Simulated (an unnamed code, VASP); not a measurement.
# InOs: VASP beside the unnamed code

```
CELL_PARAMETERS angstrom
-1.49014 2.58158 -0.00017
-0.14830 -1.80708 4.49050
4.69325 2.70987 -0.15092
ATOMIC_POSITIONS crystal
In 0.49994 0.99995 0.49995
In 0.99998 0.00002 0.00003
Os 0.74503 0.48992 0.28894
Os 0.25505 0.51012 0.71108
```

Change from the starting cell: cell x2, atoms moved at random (sigma 0.15 Å) and cell strained at random (1.5 %), then relaxed without symmetry.

Alike in both runs: functional PBE; k mesh 8 × 8 × 4; occupations gaussian, width 0.2 eV; no spin polarisation.

The unnamed code relaxed the structure, and its values are those at the end. VASP's run is a single point on that final structure, the one shown.

```csv
,VASP,unnamed code
version,VASP 6.6.1,unnamed code
potentials or method,"VASP PAW PBE potentials, release 64 (In_d, Os), cutoff 520 eV","scalar-relativistic, plane waves, PAW"
valence electrons in the cell,42,58
```

VASP gave:

```
gap on the k mesh at the Fermi level (eV) : none
pressure (GPa)                            : 0.0
rms of the force components (eV/Å)        : 0.009
```

Question: What did the unnamed code give for the same quantities?

Answer: gap on the k mesh at the Fermi level (eV): none; pressure (GPa): 0.1; rms of the force components (eV/Å): 0.008.

A gap of «none» marks a metal or a gap that the smearing closes. The functional is the same, so the differences come from potentials, cutoffs and numerics. VASP's potentials hold 42 valence electrons a cell and the unnamed code's 58, so a difference there can come from the potentials and not from the codes.

Spin-orbit coupling is off throughout.

Time and hardware:

|  | VASP | unnamed code |
| --- | --- | --- |
| wall time | not given | 99 s |
| run on | 1 core | 1 thread |
| processor | Intel Xeon 6975P-C (Granite Rapids) | Intel Xeon Platinum 8488C (Sapphire Rapids) |
| launch command | `mpirun -np 1 vasp_std > vasp.out` | `dft run input.yaml --threads 1 --pin off --max-ram 2560MiB --backend cpu --events-out ev --progress --plain --runs-dir out` |

Each time is that of a single run on a host shared with other jobs, which can slow it. The unnamed code's time covers its whole relaxation, of 6 steps. The unnamed code was a development build.
